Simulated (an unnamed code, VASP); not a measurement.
# One calculation of KMgF3, two programs

```
K Mg F
1.0
     3.59050    0.00000    0.00000
     0.00000    3.59050    0.00000
     0.00000    0.00000    3.59050
K Mg F
1 1 3
Direct
  0.50000 0.50000 0.50000
  0.00000 0.00000 0.00000
  0.50000 0.00000 0.00000
  0.00000 0.50000 0.00000
  0.00000 0.00000 0.50000
```

Alike in both runs: task single point; functional PBE; k mesh 6 × 6 × 6; no spin polarisation.

|  | VASP | unnamed code |
| --- | --- | --- |
| version | VASP 6.6.1 | unnamed code |
| potentials or method | VASP PAW PBE potentials, release 64 (K_sv, Mg, F) | scalar-relativistic, plane waves, PAW |
| plane-wave cutoff (eV) | 520 | 560 |
| occupations | gaussian, width 0.01 eV | fixed |
| valence electrons in the cell | 32 | 40 |

The unnamed code gave:

```
gap on the k mesh at the Fermi level (eV) : 10.21
least direct gap on the mesh (eV)         : 10.47
```

Q: Which values does VASP return?

A: gap on the k mesh at the Fermi level (eV): 10.19; least direct gap on the mesh (eV): 10.45.

VASP's potentials hold 32 valence electrons a cell and the unnamed code's 40, so a difference there can come from the potentials and not from the codes.

Time and hardware:

- unnamed code: 1.6 s of wall time on 2 threads of an Arm Neoverse V1, started by `dft run input.yaml --threads 2 --pin off --max-ram 6144MiB --backend cpu --events-out ev --progress --plain --runs-dir out`.

Each run was timed once on a host shared with other jobs, which can slow it. A run may also have computed things that aren't shown. The unnamed code was a development build. These times show the scale of the cost.
